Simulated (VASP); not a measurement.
Y3Ge:

```
CELL_PARAMETERS angstrom
-2.26539 2.26539 5.19702
2.26539 -2.26539 5.19702
2.26539 2.26539 -5.19702
ATOMIC_POSITIONS crystal
Y 0.50000 0.50000 0.00000
Y 0.25000 0.75000 0.50000
Y 0.75000 0.25000 0.50000
Ge 0.00000 0.00000 0.00000
```

Base run:

| Property | Result |
| --- | --- |
| Program | VASP 6.6.1 |
| Functional | r2SCAN |
| Potentials or basis | VASP PAW PBE potentials, release 64 (Y_sv, Ge_d) |
| Cutoff | 520 eV |
| k mesh | 5 × 5 × 5 |
| Occupations | fermi-dirac, width 0.05 eV |
| Spin | no spin polarisation |

Its results: band gap on the k mesh zero (an odd number of electrons rules out a gap without spin polarisation); pressure -0.4 GPa.

Question: The run is repeated on the same cell with these changes: functional from r2SCAN to PBEsol. What comes out?

Answer: Band gap on the k mesh zero (an odd number of electrons rules out a gap without spin polarisation); pressure -2.8 GPa.

Caveats: the PAW data sets were made with another functional, which shifts forces and pressure a little.

Wall-clock times with 4 atoms in the input: PBEsol single point, 64 s; r2SCAN single point, 6 min. They ran on one MPI rank of Intel Xeon 8481C. Launch command: `mpirun -np 1 vasp_std > vasp.out`. Each time covers all that its run computed. The hosts were shared, so the times are rough.
